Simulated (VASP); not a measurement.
# InSb: single point with PBE

The system is InSb.

```xyz
2
Lattice="0.0000 3.3029 3.3672 3.3029 0.0000 3.3672 3.3029 3.3029 0.0000" Properties=species:S:1:pos:R:3 pbc="T T T"
In    0.0000    0.0000    0.0000
Sb    1.6514    1.6514    1.6836
```

This cell differs from its parent crystal: strained cell.

```json
{
  "Program": "VASP 6.6.1",
  "Task": "single point",
  "Functional": "PBE",
  "Potentials or basis": "VASP PAW PBE potentials, release 64 (In_d, Sb)",
  "Cutoff": "500 eV",
  "k mesh": "10 × 10 × 10",
  "Occupations": "gaussian, width 0.1 eV",
  "Spin": "no spin polarisation"
}
```

```yaml
Pressure: -0.2 GPa
Band_gap_on_the_k_mesh: zero (filled and empty bands touch)
```

Stress tensor (GPa, compression positive):
```
-0.07  0.00  0.00
 0.00 -0.07  0.00
 0.00  0.00 -0.59
```

Levels at points of the mesh, in eV from the Fermi level:
| k point | band 7 | band 8 | band 9 | band 10 | band 11 | band 12 |
| --- | --- | --- | --- | --- | --- | --- |
| (0.00, 0.00, 0.00) | -0.68 | -0.12 | -0.03 | -0.03 | 2.90 | 2.90 |
| (0.50, 0.00, 0.00) | -5.33 | -1.01 | -0.89 | 0.35 | 3.70 | 3.78 |
| (0.50, 0.50, 0.00) | -5.71 | -2.01 | -2.01 | 1.39 | 1.48 | 7.63 |
| (0.50, 0.00, 0.50) | -5.63 | -2.11 | -2.10 | 1.26 | 1.39 | 7.60 |

Wall time 3.2 min on 1 thread of Intel Xeon 8259CL (shared host), peak memory 0.28 GiB.

Caveat: the cell differs from its parent crystal (strained cell); semilocal functionals underestimate gaps, and a narrow one can read as zero; spin-orbit coupling is left out, which moves the levels of the heavy elements.
